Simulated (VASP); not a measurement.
# SnSe2 (P-3m1) in VASP: a series of runs

The runs below take SnSe2 through single point, with PBE, r2SCAN.

Program: VASP 6.6.1. These are calculated values, not measurements. Logs are shortened: lines on timing, memory, paths and dates and some standing lists are left out, and cuts for length are marked.

### 1 The cell of the first run

It takes space group P-3m1 (No. 164, trigonal). Conventional cell: a = 3.825 Å, b = 3.825 Å, c = 6.227 Å, α = 90.00°, β = 90.00°, γ = 120.00°. Within 3.6 Å of Sn (site symmetry -3m) lie 6 Se at 2.71 Å. Se (site symmetry 3m) has 3 Sn at 2.71 Å within 3.6 Å.

### 2 Single point, PBE

INCAR reads:

```
SYSTEM = SnSe2
PREC = Accurate
ENCUT = 500
EDIFF = 1E-6
ISMEAR = 0
SIGMA = 0.01
LREAL = .False.
LASPH = .True.
NELM = 120
ALGO = Normal
ISIF = 2
LWAVE = .False.
LCHARG = .False.
GGA = PE
NBANDS = 20
GGA_COMPAT = .False.
```

KPOINTS reads:

```
regular mesh
0
Gamma
  6 6 2
  0 0 0
```

POSCAR reads:

```
SnSe2
1.0
    3.8251493193      0.0000000000      0.0000000000
   -1.9125746596      3.3126764838      0.0000000000
    0.0000000000      0.0000000000      6.2270792392
Sn Se
1 2
Direct
    0.0000000000      0.0000000000      0.0000000000
    0.3333333333      0.6666666667      0.2530782152
    0.6666666667      0.3333333333      0.7469217848
```

Potentials or basis: VASP PAW PBE potentials, release 64 (Sn_d, Se).

Run with:

```sh
$ cat potpaw_PBE.64/Sn_d/POTCAR potpaw_PBE.64/Se/POTCAR > POTCAR
$ mpirun -np 1 vasp_std > vasp.out
```

OUTCAR:

```text
SYSTEM = SnSe2
   PREC = Accurate
   ENCUT = 500
   EDIFF = 1E-6
   ISMEAR = 0
   LREAL = .False.
   LASPH = .True.
   NELM = 120
   ISIF = 2
   GGA = PE

 ion  position               nearest neighbor table
   1  0.000  0.000  0.000-   2 2.71   3 2.71   2 2.71   3 2.71   3 2.71   2 2.71
   2  0.333  0.667  0.253-   1 2.71   1 2.71   1 2.71
   3  0.667  0.333  0.747-   1 2.71   1 2.71   1 2.71

  LATTYP: Found a hexagonal cell.
 ALAT       =     3.8251493193
 C/A-ratio  =     1.6279310216

  Lattice vectors:

 A1 = (   3.8251493193,   0.0000000000,   0.0000000000)
 A2 = (  -1.9125746596,   3.3126764838,   0.0000000000)
 A3 = (   0.0000000000,   0.0000000000,   6.2270792392)

Analysis of symmetry for initial positions (statically):
=====================================================================
 Subroutine PRICEL returns:
 Original cell was already a primitive cell.

 Routine SETGRP: Setting up the symmetry group for a
 hexagonal supercell.

 Subroutine GETGRP returns: Found 12 space group operations
 (whereof 12 operations were pure point group operations)
 out of a pool of 24 trial point group operations.

The static configuration has the point symmetry D_3d.

Analysis of symmetry for dynamics (positions and initial velocities):
=====================================================================
 Subroutine PRICEL returns:
 Original cell was already a primitive cell.

 Routine SETGRP: Setting up the symmetry group for a
 hexagonal supercell.

 Subroutine GETGRP returns: Found 12 space group operations
 (whereof 12 operations were pure point group operations)
 out of a pool of 24 trial point group operations.

The dynamic configuration has the point symmetry D_3d.

 Subroutine INISYM returns: Found 12 space group operations
 (whereof 12 operations are pure point group operations),
 and found     1 'primitive' translations

----------------------------------------------------------------------------------------

                                     Primitive cell

  volume of cell :      78.9063

  direct lattice vectors                    reciprocal lattice vectors
     3.825149319  0.000000000  0.000000000     0.261427703  0.150935355  0.000000000
    -1.912574660  3.312676484  0.000000000     0.000000000  0.301870709  0.000000000
     0.000000000  0.000000000  6.227079239     0.000000000  0.000000000  0.160588931

  length of vectors
     3.825149319  3.825149319  6.227079239     0.301870709  0.301870709  0.160588931

  position of ions in fractional coordinates (direct lattice)
     0.000000000  0.000000000  0.000000000
     0.333333333  0.666666667  0.253078215
     0.666666667  0.333333333  0.746921785

  ion indices of the primitive-cell ions
   primitive index   ion index
                 1           1
                 2           2
                 3           3

----------------------------------------------------------------------------------------

 KPOINTS: regular mesh

Automatic generation of k-mesh.
 Grid dimensions read from file:
 generate k-points for:    6    6    2

 Generating k-lattice:

  Cartesian coordinates                     Fractional coordinates (reciprocal lattice)
     0.043571284  0.025155892  0.000000000     0.166666667  0.000000000  0.000000000
     0.000000000  0.050311785  0.000000000     0.000000000  0.166666667  0.000000000
     0.000000000  0.000000000  0.080294466     0.000000000  0.000000000  0.500000000

  Length of vectors
     0.050311785  0.050311785  0.080294466

  Shift w.r.t. Gamma in fractional coordinates (k-lattice)
     0.000000000  0.000000000  0.000000000

 Subroutine IBZKPT returns following result:
 ===========================================

 Found     14 irreducible k-points:

 Following reciprocal coordinates:
            Coordinates               Weight
  0.000000  0.000000  0.000000      1.000000
  0.166667  0.000000  0.000000      6.000000
  0.333333  0.000000  0.000000      6.000000
  0.500000 -0.000000  0.000000      3.000000
  0.166667  0.166667  0.000000      6.000000
  0.333333  0.166667  0.000000     12.000000
  0.333333  0.333333  0.000000      2.000000
  0.000000  0.000000  0.500000      1.000000
  0.166667  0.000000  0.500000      6.000000
  0.333333  0.000000  0.500000      6.000000
  0.500000 -0.000000  0.500000      3.000000
  0.166667  0.166667  0.500000      6.000000
  0.333333  0.166667  0.500000     12.000000
  0.333333  0.333333  0.500000      2.000000
   k-points           NKPTS =     14   k-points in BZ     NKDIM =     14   number of bands    NBANDS=     20
   number of dos      NEDOS =    301   number of ions     NIONS =      3
   total plane-waves  NPLWV =  37632
   dimension x,y,z NGX =    28 NGY =   28 NGZ =   48
   dimension x,y,z NGXF=    56 NGYF=   56 NGZF=   96
   ions per type =               1   2
   NGX,Y,Z   is equivalent  to a cutoff of  12.17, 12.17, 12.81 a.u.
   NGXF,Y,Z  is equivalent  to a cutoff of  24.34, 24.34, 25.63 a.u.
 SYSTEM =  SnSe2
   PREC   = accura    normal or accurate (medium, high low for compatibility)
   ISTART =      0    job   : 0-new  1-cont  2-samecut
   ICHARG =      2    charge: 1-file 2-atom 10-const
   ISPIN  =      1    spin polarized calculation?
   LNONCOLLINEAR =      F non collinear calculations
   LSORBIT =      F    spin-orbit coupling
   LASPH  =      T    aspherical Exc in radial PAW
   ENCUT  =  500.0 eV  36.75 Ry    6.06 a.u.   6.97  6.97 11.35*2*pi/ulx,y,z
   NELM   =    120;   NELMIN=  2; NELMDL= -5     # of ELM steps
   EDIFF  = 0.1E-05   stopping-criterion for ELM
   LREAL  =      F    real-space projection
   EDIFFG = 0.1E-04   stopping-criterion for IOM
   NSW    =      0    number of steps for IOM
   IBRION =     -1    ionic relax: 0-MD 1-quasi-New 2-CG
   NFREE  =      0    steps in history (QN), initial steepest desc. (CG)
   ISIF   =      2    stress and relaxation
   ISYM   =      2    0-nonsym 1-usesym 2-fastsym
   POTIM  = 0.5000    time-step for ionic-motion
   TEBEG  =    0.0;   TEEND  =   0.0 temperature during run
   PSTRESS=    0.0 pullay stress
   NELECT =      26.0000    total number of electrons
   NUPDOWN=      -1.0000    fix difference up-down
   EMIN   =  10.00;   EMAX   =-10.00  energy-range for DOS
   EFERMI =   0.00;   METHOD = LEGACY
   ISMEAR =     0;   SIGMA  =   0.01  broadening in eV -4-tet -1-fermi 0-gaus
   EFERMI_NEDOS =   21; number of points for ismear=-14 and -15
   IALGO  =     38    algorithm
   IMIX   =      4    mixing-type and parameters
     AMIX     =   0.40;   BMIX     =  1.00
     AMIX_MAG =   1.60;   BMIX_MAG =  1.00
  volume/ion in A,a.u.               =      26.30       177.50
  Fermi-wavevector in a.u.,A,eV,Ry     =   1.130738  2.136785 17.395981  1.278569
  Thomas-Fermi vector in A             =   2.267435
   LORBIT       =      0    0 simple, 1 ext, 2 COOP (PROOUT), +10 PAW based schemes
   GGA     = PE    functional components
   LHFCALC =     F    Hartree Fock is set to
   AEXX    =    0.0000 exact exchange contribution
   IVDW    =     0    specifies the selected vdW correction
   LEPSILON=     F    determine dielectric tensor
   LRPA    =     F    only Hartree local field effects (RPA)
 non-spin polarized calculation
 Gauss-broadening in eV      SIGMA  =   0.01
  energy-cutoff  :      500.00
  volume of cell :       78.91
 maximum number of plane-waves:      2020
 NGX is ok and might be reduce to    28
   NGX = 13   NGY = 13   NGZ = 23

 number of electron      26.0000000 magnetization

 Free energy of the ion-electron system (eV)
  ---------------------------------------------------
  ext. energy  EPLUGINS =         0.00000000
  ---------------------------------------------------
  free energy    TOTEN  =       -11.81978426 eV

  energy without entropy =      -11.81978426  energy(sigma->0) =      -11.81978426

 E-fermi :   4.0126     XC(G=0):  -9.3741

 val. band max:        3.8905202039   @ k =   0.1667   0.0000   0.0000
 cond. band min:       4.6781386752   @ k =   0.5000  -0.0000   0.5000
 fundamental gap:      0.7876184713
 Fermi energy:         4.0125783721

 k-point     1 :       0.0000    0.0000    0.0000
  band No.  band energies     occupation
      1     -17.2858      2.00000
      2     -17.2858      2.00000
      3     -17.2504      2.00000
      4     -17.2380      2.00000
      5     -17.2380      2.00000
      6      -9.8306      2.00000
[... 12 lines left out ...]
     19      12.9310      0.00000
     20      12.9310      0.00000

 k-point     2 :       0.1667    0.0000    0.0000
  band No.  band energies     occupation
      1     -17.2972      2.00000
      2     -17.2770      2.00000
      3     -17.2461      2.00000
      4     -17.2410      2.00000
      5     -17.2365      2.00000
      6      -9.5652      2.00000
[... 12 lines left out ...]
     19      12.1858      0.00000
     20      13.2081      0.00000

 k-point     3 :       0.3333    0.0000    0.0000
  band No.  band energies     occupation
      1     -17.3236      2.00000
      2     -17.2667      2.00000
      3     -17.2558      2.00000
      4     -17.2259      2.00000
      5     -17.2249      2.00000
      6      -8.8610      2.00000
[... 12 lines left out ...]
     19      12.9438      0.00000
     20      13.7003      0.00000

 k-point     4 :       0.5000   -0.0000    0.0000
  band No.  band energies     occupation
      1     -17.3375      2.00000
      2     -17.2652      2.00000
      3     -17.2604      2.00000
      4     -17.2169      2.00000
      5     -17.2164      2.00000
      6      -8.2586      2.00000
[... 199 lines left out ...]
 k-point    13 :       0.3333    0.1667    0.5000
  band No.  band energies     occupation
      1     -17.3238      2.00000
      2     -17.2766      2.00000
      3     -17.2523      2.00000
      4     -17.2279      2.00000
      5     -17.2164      2.00000
      6      -8.2202      2.00000
[... 12 lines left out ...]
     19      12.3253      0.00000
     20      13.6798      0.00000

 k-point    14 :       0.3333    0.3333    0.5000
  band No.  band energies     occupation
      1     -17.3020      2.00000
      2     -17.3020      2.00000
      3     -17.2368      2.00000
      4     -17.2368      2.00000
      5     -17.2197      2.00000
      6      -7.8205      2.00000
[... 12 lines left out ...]
     19      13.0797      0.00000
     20      13.0953      0.00000

------------------------ aborting loop because EDIFF is reached ----------------------------------------

  FORCE on cell =-STRESS in cart. coord.  units (eV):
  Direction    XX          YY          ZZ          XY          YZ          ZX
  --------------------------------------------------------------------------------------
  -------------------------------------------------------------------------------------
  Total        1.4918809      1.4918809      1.4079022      0.0000000      0.0000000      0.0000000
  in kB       30.2923478     30.2923478     28.5871766      0.0000000      0.0000000      0.0000000
  external PRESSURE =      29.7239574 kB  Pullay stress =       0.0000000 kB

 VOLUME and BASIS-vectors are now :
 -----------------------------------------------------------------------------
  energy-cutoff  :      500.00
  volume of cell :       78.91
      direct lattice vectors                 reciprocal lattice vectors
     3.825149319  0.000000000  0.000000000     0.261427703  0.150935355  0.000000000
    -1.912574660  3.312676484  0.000000000     0.000000000  0.301870709  0.000000000
     0.000000000  0.000000000  6.227079239     0.000000000  0.000000000  0.160588931

 POSITION                                       TOTAL-FORCE (eV/Angst)
 -----------------------------------------------------------------------------------
      0.00000      0.00000      0.00000         0.000000      0.000000      0.000000
     -0.00000      2.20845      1.57594         0.000000     -0.000000      0.262995
      1.91257      1.10423      4.65114        -0.000000      0.000000     -0.262995
 -----------------------------------------------------------------------------------
    total drift:                                0.000000     -0.000000      0.000000

  FREE ENERGIE OF THE ION-ELECTRON SYSTEM (eV)
  ---------------------------------------------------
  free  energy   TOTEN  =       -11.8197842566 eV

  energy  without entropy=      -11.8197842566  energy(sigma->0) =      -11.81978426
```

It took 23 s on 1 thread of Intel Xeon 8481C, shared host; peak memory 0.19 GiB.

What came out:

```yaml
Free_energy: -11.8198 eV
Pressure: 3.0 GPa
Largest_force: 0.263 eV/Å
Band_gap_on_the_k_mesh: 0.79 eV (least direct gap 1.12 eV)
```

Forces on the atoms (eV/Å):
```
Sn   0.000  0.000  0.000
Se   0.000  0.000  0.263
Se   0.000  0.000 -0.263
```

Levels at points of the mesh, in eV from the valence-band top:
```csv
k point,band 9,band 10,band 11,band 12,band 13,band 14,band 15,band 16,band 17,band 18
"(0.00, 0.00, 0.00)",-0.52,-0.52,-0.25,-0.25,-0.07,1.05,3.11,4.70,4.70,8.09
"(0.50, 0.00, 0.00)",-4.27,-2.84,-2.42,-1.20,-0.22,1.20,3.80,5.37,5.43,6.93
"(0.00, 0.00, 0.50)",-2.04,-0.61,-0.61,-0.09,-0.09,2.49,3.03,4.44,4.44,7.98
"(0.50, 0.00, 0.50)",-4.72,-2.25,-1.94,-0.78,-0.61,0.79,4.22,4.78,5.85,6.18
```

Caveat: the k points lie up to 0.50 Å⁻¹ apart; semilocal functionals underestimate gaps, and a narrow one can read as zero; spin-orbit coupling is left out, which moves the levels of the heavy elements; this functional lacks dispersion, which binds layers or chains, so the pressure and a relaxed spacing across them are unreliable. A k mesh can miss the band edges.

### 3 Single point, PBE

INCAR reads:

```
ALGO = Normal
EDIFF = 1E-6
ENCUT = 500
GGA = PE
GGA_COMPAT = False
ISIF = 2
ISMEAR = 0
LASPH = True
LCHARG = False
LREAL = False
LWAVE = False
NBANDS = 20
NELM = 120
PREC = Accurate
SIGMA = 0.01
```

KPOINTS reads:

```
k-points
0
Gamma
  6 6 4
```

POSCAR is that of step 2.

Potentials or basis: VASP PAW PBE potentials, release 64 (Sn_d, Se).

Run with:

```sh
$ cat potpaw_PBE.64/Sn_d/POTCAR potpaw_PBE.64/Se/POTCAR > POTCAR
$ mpirun -np 1 vasp_std > vasp.out
```

Run time: 44 s. Hardware: 1 thread of Intel Xeon 8481C, shared host; peak memory 0.2 GiB.

The run converged. Its results:

```yaml
Free_energy: -11.8128 eV
Pressure: 3.0 GPa
Largest_force: 0.262 eV/Å
Band_gap_on_the_k_mesh: 0.79 eV (least direct gap 1.12 eV)
```

Forces on the atoms (eV/Å):
```
Sn   0.000  0.000  0.000
Se   0.000  0.000  0.262
Se   0.000  0.000 -0.262
```

Levels at points of the mesh, in eV from the valence-band top:
| k point | band 10 | band 11 | band 12 | band 13 | band 14 | band 15 | band 16 | band 17 |
| --- | --- | --- | --- | --- | --- | --- | --- | --- |
| (0.00, 0.00, 0.00) | -0.52 | -0.25 | -0.25 | -0.07 | 1.05 | 3.11 | 4.70 | 4.70 |
| (0.50, 0.00, 0.00) | -2.84 | -2.42 | -1.20 | -0.22 | 1.20 | 3.80 | 5.37 | 5.43 |
| (0.00, 0.00, 0.50) | -0.61 | -0.61 | -0.09 | -0.09 | 2.49 | 3.03 | 4.44 | 4.44 |
| (0.50, 0.00, 0.50) | -2.25 | -1.94 | -0.78 | -0.61 | 0.79 | 4.21 | 4.77 | 5.84 |

Caveat: the cell stands under pressure; semilocal functionals underestimate gaps, and a narrow one can read as zero; spin-orbit coupling is left out, which moves the levels of the heavy elements; this functional lacks dispersion, which binds layers or chains, so the pressure and a relaxed spacing across them are unreliable.

[end of part 1 of 2]
